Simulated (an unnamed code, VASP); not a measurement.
Two plane-wave programs on AlCu5

```
Al Cu
1.0
     3.01178    0.00000    0.00000
     0.00000    3.01178    0.00000
     0.00000    0.00000    8.20454
Al Cu
1 5
Direct
  0.00000 0.00000 0.50000
  0.00000 0.00000 0.83681
  0.50000 0.50000 0.67139
  0.50000 0.50000 0.32861
  0.00000 0.00000 0.16319
  0.50000 0.50000 0.00000
```

Alike in both runs: functional PBE; k mesh 12 × 12 × 6; occupations gaussian, width 0.1 eV; no spin polarisation.

The unnamed code relaxed the structure, and its values are those at the end. VASP's run is a single point on that final structure, the one shown.

|  | VASP | unnamed code |
| --- | --- | --- |
| version | VASP 6.6.1 | unnamed code |
| potentials or method | VASP PAW PBE potentials, release 64 (Al, Cu) | scalar-relativistic, plane waves, PAW |
| plane-wave cutoff (eV) | 520 | 420 |
| valence electrons in the cell | 58 | 98 |

|  | VASP | unnamed code | unnamed code less VASP |
| --- | --- | --- | --- |
| gap on the k mesh at the Fermi level (eV) | none | none | - |
| pressure (GPa) | 0.6 | 0.0 | -0.62 |

A gap of «none» marks a metal or a gap that the smearing closes. VASP's potentials hold 58 valence electrons a cell and the unnamed code's 98, so a difference there can come from the potentials and not from the codes.

Run times:

- unnamed code: 22 s of wall time on 4 threads of an Intel Xeon Platinum 8259CL (Skylake/Cascade Lake), started by `dft run input.yaml --threads 4 --pin off --max-ram 8192MiB --backend cpu --events-out ev --progress --plain --runs-dir out`.

Each time is that of a single run on a host shared with other jobs, which can slow it. The unnamed code's time covers its whole relaxation, of 2 steps. The unnamed code was a development build.
